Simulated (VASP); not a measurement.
# YbAuS3 (P4mm) in VASP: a series of runs

The runs below take YbAuS3 through single point, with PBE, r2SCAN.

Everything below comes from runs of VASP 6.6.1. Logs are shortened: lines on timing, memory, paths and dates and some standing lists are left out, and cuts for length are marked.

### Step 1. The cell of the first run

It takes space group P4mm (No. 99, tetragonal). The conventional cell has a = 3.796 Å, b = 3.796 Å, c = 7.375 Å, α = 90.00°, β = 90.00°, γ = 90.00°. Yb (site symmetry 4mm) has 8 S at 2.84 to 2.85 Å and 4 Yb at 3.80 Å within 3.8 Å. Within 3.6 Å of S (site symmetry 2mm) lie 6 S at 2.68 to 3.58 Å and 2 Au at 2.78 Å and 2 Yb at 2.85 Å. Within 3.0 Å of S (site symmetry 4mm) lie 1 Au at 2.31 Å and 4 Yb at 2.84 Å. Within 3.0 Å of Au (site symmetry 4mm) lie 5 S at 2.31 to 2.78 Å.

The cell was generated, and may not be a known phase.

### Step 2. Single point, PBE, collinear spin, ferromagnetic start

Input file INCAR:

```
PREC = Accurate ; ENCUT = 520
EDIFF = 1E-6 ; ISMEAR = 0
SIGMA = 0.1 ; LREAL = False
LASPH = True ; NELM = 150
ALGO = Normal ; ISIF = 2
LWAVE = False ; LCHARG = False
ISPIN = 2 ; MAGMOM = 1 0 0 0 0
LORBIT = 11 ; LMAXMIX = 6
GGA = PE ; NBANDS = 38
```

Input file KPOINTS:

```
regular mesh
0
Gamma
  4 4 4
```

Input file POSCAR:

```
YbAuS3
1.0
    3.7958434827      0.0000000000      0.0000000000
    0.0000000000      3.7958434827      0.0000000000
    0.0000000000      0.0000000000      7.3753132852
Yb S Au
1 3 1
Direct
    0.5000000000      0.5000000000      0.5245943647
    0.5000000000      0.0000000000      0.2365900141
    0.0000000000      0.5000000000      0.2365900141
    0.0000000000      0.0000000000      0.6488838556
    0.0000000000      0.0000000000      0.9615417615
```

Potentials or basis: VASP PAW PBE potentials, release 64 (Yb, S, Au).

Run with:

```sh
cat potpaw_PBE.64/Yb/POTCAR potpaw_PBE.64/S/POTCAR potpaw_PBE.64/Au/POTCAR > POTCAR
mpirun -np 1 vasp_std > vasp.out
```

OUTCAR:

```text
PREC = Accurate
   ENCUT = 520
   EDIFF = 1E-6
   ISMEAR = 0
   LREAL = False
   LASPH = True
   NELM = 150
   ISIF = 2
   ISPIN = 2
   LORBIT = 11
   GGA = PE

 ion  position               nearest neighbor table
   1  0.500  0.500  0.525-   4 2.84   4 2.84   4 2.84   4 2.84   3 2.85   3 2.85   2 2.85   2 2.85

   2  0.500  0.000  0.237-   3 2.68   3 2.68   3 2.68   3 2.68   5 2.78   5 2.78   1 2.85   1 2.85

   3  0.000  0.500  0.237-   2 2.68   2 2.68   2 2.68   2 2.68   5 2.78   5 2.78   1 2.85   1 2.85

   4  0.000  0.000  0.649-   5 2.31   1 2.84   1 2.84   1 2.84   1 2.84
   5  0.000  0.000  0.962-   4 2.31   3 2.78   2 2.78   3 2.78   2 2.78

  LATTYP: Found a simple tetragonal cell.
 ALAT       =     3.7958434827
 C/A-ratio  =     1.9429972070

  Lattice vectors:

 A1 = (   3.7958434827,   0.0000000000,   0.0000000000)
 A2 = (   0.0000000000,   3.7958434827,   0.0000000000)
 A3 = (   0.0000000000,   0.0000000000,   7.3753132852)

Analysis of symmetry for initial positions (statically):
=====================================================================
 Subroutine PRICEL returns:
 Original cell was already a primitive cell.

 Routine SETGRP: Setting up the symmetry group for a
 simple tetragonal supercell.

 Subroutine GETGRP returns: Found  8 space group operations
 (whereof  8 operations were pure point group operations)
 out of a pool of 16 trial point group operations.

The static configuration has the point symmetry C_4v.

Analysis of symmetry for dynamics (positions and initial velocities):
=====================================================================
 Subroutine PRICEL returns:
 Original cell was already a primitive cell.

 Routine SETGRP: Setting up the symmetry group for a
 simple tetragonal supercell.

 Subroutine GETGRP returns: Found  8 space group operations
 (whereof  8 operations were pure point group operations)
 out of a pool of 16 trial point group operations.

The dynamic configuration has the point symmetry C_4v.

Analysis of structural, dynamic, and magnetic symmetry:
=====================================================================
 Subroutine PRICEL returns:
 Original cell was already a primitive cell.

 Routine SETGRP: Setting up the symmetry group for a
 simple tetragonal supercell.

 Subroutine GETGRP returns: Found  8 space group operations
 (whereof  8 operations were pure point group operations)
 out of a pool of 16 trial point group operations.

The overall configuration has the point symmetry C_4v.

 Subroutine INISYM returns: Found  8 space group operations
 (whereof  8 operations are pure point group operations),
 and found     1 'primitive' translations

----------------------------------------------------------------------------------------

                                     Primitive cell

  volume of cell :     106.2667

  direct lattice vectors                    reciprocal lattice vectors
     3.795843483  0.000000000  0.000000000     0.263446057  0.000000000  0.000000000
     0.000000000  3.795843483  0.000000000     0.000000000  0.263446057  0.000000000
     0.000000000  0.000000000  7.375313285     0.000000000  0.000000000  0.135587461

  length of vectors
     3.795843483  3.795843483  7.375313285     0.263446057  0.263446057  0.135587461

  position of ions in fractional coordinates (direct lattice)
     0.500000000  0.500000000  0.524594365
     0.500000000  0.000000000  0.236590014
     0.000000000  0.500000000  0.236590014
     0.000000000  0.000000000  0.648883856
     0.000000000  0.000000000  0.961541762

  ion indices of the primitive-cell ions
   primitive index   ion index
                 1           1
                 2           2
                 3           3
                 4           4
                 5           5

----------------------------------------------------------------------------------------

[... 27 lines left out ...]
  0.250000  0.000000  0.000000      4.000000
  0.500000  0.000000  0.000000      2.000000
  0.250000  0.250000  0.000000      4.000000
  0.500000  0.250000  0.000000      4.000000
  0.500000  0.500000  0.000000      1.000000
[... 10 lines left out ...]
  0.500000  0.250000  0.500000      4.000000
  0.500000  0.500000  0.500000      1.000000
   k-points           NKPTS =     18   k-points in BZ     NKDIM =     18   number of bands    NBANDS=     38
   number of dos      NEDOS =    301   number of ions     NIONS =      5
   total plane-waves  NPLWV =  43904
   dimension x,y,z NGX =    28 NGY =   28 NGZ =   56
   dimension x,y,z NGXF=    56 NGYF=   56 NGZF=  112
   ions per type =               1   3   1
   NGX,Y,Z   is equivalent  to a cutoff of  12.26, 12.26, 12.62 a.u.
   NGXF,Y,Z  is equivalent  to a cutoff of  24.53, 24.53, 25.25 a.u.
 SYSTEM =  unknown system
   PREC   = accura    normal or accurate (medium, high low for compatibility)
   ISTART =      0    job   : 0-new  1-cont  2-samecut
   ICHARG =      2    charge: 1-file 2-atom 10-const
   ISPIN  =      2    spin polarized calculation?
   LNONCOLLINEAR =      F non collinear calculations
   LSORBIT =      F    spin-orbit coupling
   LASPH  =      T    aspherical Exc in radial PAW
   ENCUT  =  520.0 eV  38.22 Ry    6.18 a.u.   7.06  7.06 13.71*2*pi/ulx,y,z
   NELM   =    150;   NELMIN=  2; NELMDL= -5     # of ELM steps
   EDIFF  = 0.1E-05   stopping-criterion for ELM
   LREAL  =      F    real-space projection
   EDIFFG = 0.1E-04   stopping-criterion for IOM
   NSW    =      0    number of steps for IOM
   IBRION =     -1    ionic relax: 0-MD 1-quasi-New 2-CG
   NFREE  =      0    steps in history (QN), initial steepest desc. (CG)
   ISIF   =      2    stress and relaxation
   ISYM   =      2    0-nonsym 1-usesym 2-fastsym
   POTIM  = 0.5000    time-step for ionic-motion
   TEBEG  =    0.0;   TEEND  =   0.0 temperature during run
   PSTRESS=    0.0 pullay stress
   NELECT =      53.0000    total number of electrons
   NUPDOWN=      -1.0000    fix difference up-down
   EMIN   =  10.00;   EMAX   =-10.00  energy-range for DOS
   EFERMI =   0.00;   METHOD = LEGACY
   ISMEAR =     0;   SIGMA  =   0.10  broadening in eV -4-tet -1-fermi 0-gaus
   EFERMI_NEDOS =   21; number of points for ismear=-14 and -15
   IALGO  =     38    algorithm
   IMIX   =      4    mixing-type and parameters
     AMIX     =   0.40;   BMIX     =  1.00
     AMIX_MAG =   1.60;   BMIX_MAG =  1.00
  volume/ion in A,a.u.               =      21.25       143.42
  Fermi-wavevector in a.u.,A,eV,Ry     =   1.298278  2.453390 22.932977  1.685526
  Thomas-Fermi vector in A             =   2.429617
   LORBIT       =     11    0 simple, 1 ext, 2 COOP (PROOUT), +10 PAW based schemes
   GGA     = PE    functional components
   LHFCALC =     F    Hartree Fock is set to
   AEXX    =    0.0000 exact exchange contribution
   IVDW    =     0    specifies the selected vdW correction
   LEPSILON=     F    determine dielectric tensor
   LRPA    =     F    only Hartree local field effects (RPA)
 spin polarized calculation
 Gauss-broadening in eV      SIGMA  =   0.10
  energy-cutoff  :      520.00
  volume of cell :      106.27
 maximum number of plane-waves:      2884
   NGX = 15   NGY = 15   NGZ = 27

 number of electron      52.9999990 magnetization      -0.0000929

 number of electron      52.9999990 magnetization       0.0018615

 Free energy of the ion-electron system (eV)
  ---------------------------------------------------
  ext. energy  EPLUGINS =         0.00000000
  ---------------------------------------------------
  free energy    TOTEN  =       -22.20103255 eV

  energy without entropy =      -22.17431051  energy(sigma->0) =      -22.18767153

 E-fermi :   4.6086     XC(G=0): -10.2260

 val. band max:        4.5870057207   @ k =   0.2500   0.0000   0.5000
 cond. band min:       4.6382067729   @ k =   0.2500   0.0000   0.0000
 fundamental gap:      0.0512010522
 Fermi energy:         4.6086232103

 spin component 1

 k-point     1 :       0.0000    0.0000    0.0000
  band No.  band energies     occupation
      1     -46.6495      1.00000
      2     -19.0504      1.00000
      3     -18.8327      1.00000
      4     -18.8327      1.00000
      5     -10.6657      1.00000
      6      -8.2024      1.00000
[... 727 lines left out ...]
     37      12.3692      0.00000
     38      12.3692      0.00000
 Fermi energy:         4.6086232103

 spin component 2

 k-point     1 :       0.0000    0.0000    0.0000
  band No.  band energies     occupation
      1     -46.6486      1.00000
      2     -19.0499      1.00000
      3     -18.8322      1.00000
      4     -18.8322      1.00000
      5     -10.6658      1.00000
      6      -8.2022      1.00000
[... 727 lines left out ...]
     37      12.3693      0.00000
     38      12.3693      0.00000

------------------------ aborting loop because EDIFF is reached ----------------------------------------

  FORCE on cell =-STRESS in cart. coord.  units (eV):
  Direction    XX          YY          ZZ          XY          YZ          ZX
  --------------------------------------------------------------------------------------
  -------------------------------------------------------------------------------------
  Total       -1.6807989     -1.6807989     -1.4358705      0.0000000      0.0000000      0.0000000
  in kB      -25.3413216    -25.3413216    -21.6485492      0.0000000      0.0000000      0.0000000
  external PRESSURE =     -24.1103975 kB  Pullay stress =       0.0000000 kB

 VOLUME and BASIS-vectors are now :
 -----------------------------------------------------------------------------
  energy-cutoff  :      520.00
  volume of cell :      106.27
      direct lattice vectors                 reciprocal lattice vectors
     3.795843483  0.000000000  0.000000000     0.263446057  0.000000000  0.000000000
     0.000000000  3.795843483  0.000000000     0.000000000  0.263446057  0.000000000
     0.000000000  0.000000000  7.375313285     0.000000000  0.000000000  0.135587461

 POSITION                                       TOTAL-FORCE (eV/Angst)
 -----------------------------------------------------------------------------------
      1.89792      1.89792      3.86905        -0.000000      0.000000      0.002856
      1.89792      0.00000      1.74493         0.000000     -0.000000      0.003525
      0.00000      1.89792      1.74493         0.000000     -0.000000      0.003525
      0.00000      0.00000      4.78572         0.000000     -0.000000      0.016694
      0.00000      0.00000      7.09167         0.000000     -0.000000     -0.026598
 -----------------------------------------------------------------------------------
    total drift:                                0.000000     -0.000000      0.003837

  FREE ENERGIE OF THE ION-ELECTRON SYSTEM (eV)
  ---------------------------------------------------
  free  energy   TOTEN  =       -22.2010325466 eV

  energy  without entropy=      -22.1743105122  energy(sigma->0) =      -22.18767153

 total charge

# of ion       s       p       d       f       tot
--------------------------------------------------
    1        2.109   6.028   0.434  13.509  22.080
    2        1.402   2.170   0.000   0.000   3.572
    3        1.402   2.170   0.000   0.000   3.572
    4        1.316   2.416   0.000   0.000   3.732
    5        0.531   0.249   8.837   0.000   9.617
--------------------------------------------------
tot          6.761  13.033   9.271  13.509  42.574

 magnetization (x)

# of ion       s       p       d       f       tot
--------------------------------------------------
    1       -0.000   0.000  -0.000   0.003   0.003
    2       -0.000  -0.000   0.000   0.000  -0.000
    3       -0.000  -0.000   0.000   0.000  -0.000
    4        0.000   0.000   0.000   0.000   0.000
    5       -0.000  -0.000   0.000   0.000   0.000
--------------------------------------------------
tot         -0.000   0.000   0.000   0.003   0.003
```

It took 18 min on 1 thread of AMD EPYC 7R13, shared host; peak memory 0.33 GiB.

What came out:

```
Free energy                                           : -22.2010 eV
Pressure                                              : -2.4 GPa
Largest force                                         : 0.027 eV/Å
Net moment                                            : 0.00 μB per cell
Valence electrons inside the program's atomic spheres : Yb 22.08; S 3.57, 3.73 (each value once); Au 9.62
```

Forces in eV/Å, atoms in the order of the input:
```
Yb   0.000  0.000  0.003
S    0.000  0.000  0.004
S    0.000  0.000  0.004
S    0.000  0.000  0.017
Au   0.000  0.000 -0.027
```

Stress tensor (GPa, compression positive):
```
-2.53  0.00  0.00
 0.00 -2.53  0.00
 0.00  0.00 -2.16
```

Caveat: the k points lie up to 0.41 Å⁻¹ apart; spin-orbit coupling is left out, which moves the levels of the heavy elements.

### Step 3. Single point, r2SCAN

Input file POSCAR:

```
YbAuS3
1.0
    3.8039500161      0.0000000000      0.0000000000
    0.0000000000      3.8039500161      0.0000000000
    0.0000000000      0.0000000000      7.3512379815
Yb S Au
1 3 1
Direct
    0.5000000000      0.5000000000      0.5252990107
    0.5000000000      0.0000000000      0.2363141346
    0.0000000000      0.5000000000      0.2363141346
    0.0000000000      0.0000000000      0.6482317140
    0.0000000000      0.0000000000      0.9620410162
```

Input file INCAR.step1:

```
ALGO = Normal ; EDIFF = 1E-4
ENCUT = 520 ; GGA = PE
ISMEAR = 0 ; LASPH = T
LCHARG = F ; LREAL = F
LWAVE = T ; NBANDS = 34
NELM = 80 ; PREC = Accurate
SIGMA = 0.1
```

Input file INCAR.step2:

```
ALGO = Normal ; EDIFF = 1E-6
ENCUT = 520 ; ISIF = 2
ISMEAR = 0 ; ISTART = 1
LASPH = T ; LCHARG = F
LMIXTAU = T ; LREAL = F
LWAVE = F ; METAGGA = R2SCAN
NBANDS = 34 ; NELM = 80
PREC = Accurate ; SIGMA = 0.1
```

Input file KPOINTS:

```
k-points
0
Gamma
  10 10 6
```

Potentials or basis: VASP PAW PBE potentials, release 64 (Yb, S, Au).

Run with:

```sh
cat potpaw_PBE.64/Yb/POTCAR potpaw_PBE.64/S/POTCAR potpaw_PBE.64/Au/POTCAR > POTCAR
cp INCAR.step1 INCAR
mpirun -np 1 vasp_std > vasp.out
cp INCAR.step2 INCAR
mpirun -np 1 vasp_std > vasp.out
```

It took 39 min on 1 thread of AMD EPYC 7R13, shared host; peak memory 0.46 GiB.

It converged, with:

| Quantity | Value |
| --- | --- |
| Free energy | -113.8868 eV |
| Pressure | -2.5 GPa |
| Largest force | 0.177 eV/Å |
| Band gap on the k mesh | zero (an odd number of electrons rules out a gap without spin polarisation) |

Forces on the atoms (eV/Å):
```
Yb   0.000  0.000 -0.046
S    0.000  0.000  0.036
S    0.000  0.000  0.036
S    0.000  0.000  0.151
Au   0.000  0.000 -0.177
```

Stress tensor (GPa, compression positive):
```
-2.40  0.00  0.00
 0.00 -2.40  0.00
 0.00  0.00 -2.63
```

Levels at points of the mesh, in eV from the Fermi level:
| k point | band 22 | band 23 | band 24 | band 25 | band 26 | band 27 | band 28 | band 29 | band 30 | band 31 |
| --- | --- | --- | --- | --- | --- | --- | --- | --- | --- | --- |
| (0.00, 0.00, 0.00) | -0.28 | -0.28 | -0.20 | -0.09 | -0.09 | 1.46 | 1.88 | 1.88 | 3.28 | 4.13 |
| (0.50, 0.00, 0.00) | -0.37 | -0.29 | -0.24 | -0.21 | -0.19 | -0.13 | -0.10 | 3.40 | 3.74 | 4.94 |
| (0.50, 0.50, 0.00) | -0.33 | -0.26 | -0.24 | -0.24 | -0.23 | 2.96 | 3.20 | 3.51 | 3.91 | 5.80 |
| (0.00, 0.00, 0.50) | -0.29 | -0.25 | -0.15 | -0.09 | -0.09 | 1.78 | 1.78 | 3.14 | 3.36 | 3.85 |
| (0.50, 0.00, 0.50) | -0.36 | -0.29 | -0.24 | -0.24 | -0.21 | -0.20 | -0.09 | 2.48 | 4.00 | 5.22 |
| (0.50, 0.50, 0.50) | -0.36 | -0.26 | -0.23 | -0.21 | -0.21 | 1.76 | 2.96 | 3.20 | 3.78 | 4.74 |

Caveat: the PAW data sets were made with another functional, which shifts forces and pressure a little; spin-orbit coupling is left out, which moves the levels of the heavy elements; an odd number of electrons without spin polarisation forces a metal; a magnetic or distorted state may lie lower. With open d or f shells a metallic result of r2SCAN can be an artefact of self-interaction; +U or a hybrid may open a gap.

The gap in the log of VASP goes by the Fermi energy; the results here count the filled bands.